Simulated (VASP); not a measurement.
Here is a VASP 6.6.1 calculation.

File INCAR:

```
PREC = Accurate
ENCUT = 600
EDIFF = 1E-6
ISMEAR = 0
SIGMA = 0.1
LREAL = False
LASPH = True
NELM = 200
ALGO = Normal
ISIF = 2
LWAVE = False
LCHARG = False
GGA = PE
NBANDS = 28
GGA_COMPAT = False
LMAXMIX = 6
```

KPOINTS

```
Automatic mesh
0
Gamma
  6 6 4
```

The input POSCAR:

```
Tb2PbF
1.0
    5.7348108949      0.0000000036      0.0000000000
   -2.8674054506      4.9664919191      0.0000000000
    0.0000000000      0.0000000000      4.6602941257
Tb Pb F
2 1 1
Direct
    0.3333333333      0.6666666667      0.0000000000
    0.6666666667      0.3333333333      0.0000000000
    0.0000000000      0.0000000000      0.0000000000
    0.0000000000      0.0000000000      0.5000000000
```

Potentials or basis: VASP PAW PBE potentials, release 64 (Tb_3, Pb_d, F), 4f in core.

The run is started by

```console
$ cat potpaw_PBE.64/Tb_3/POTCAR potpaw_PBE.64/Pb_d/POTCAR potpaw_PBE.64/F/POTCAR > POTCAR
$ mpirun -np 1 vasp_std > vasp.out
```

**Question.** Estimate the pressure.

**Answer.** 0.2 GPa.

**Question.** What does it give for the band gap on the k mesh?

**Answer.** Zero (an odd number of electrons rules out a gap without spin polarisation).

Stress tensor (GPa, compression positive):
```
0.26 0.00 0.00
0.00 0.26 0.00
0.00 0.00 0.00
```

Caveat: spin-orbit coupling is left out, which moves the levels of the heavy elements; the 4f electrons are frozen in the core, so they carry no moment and show no levels; the run has no spin polarisation. Spin polarisation is off, so any magnetic state and its effect on volume and gap are missing.

Timing: the PBE single point behind this (4 atoms in its input) needed 87 s on one MPI rank of Intel Xeon Platinum 8488C (Sapphire Rapids). The host was shared, so the time is rough.
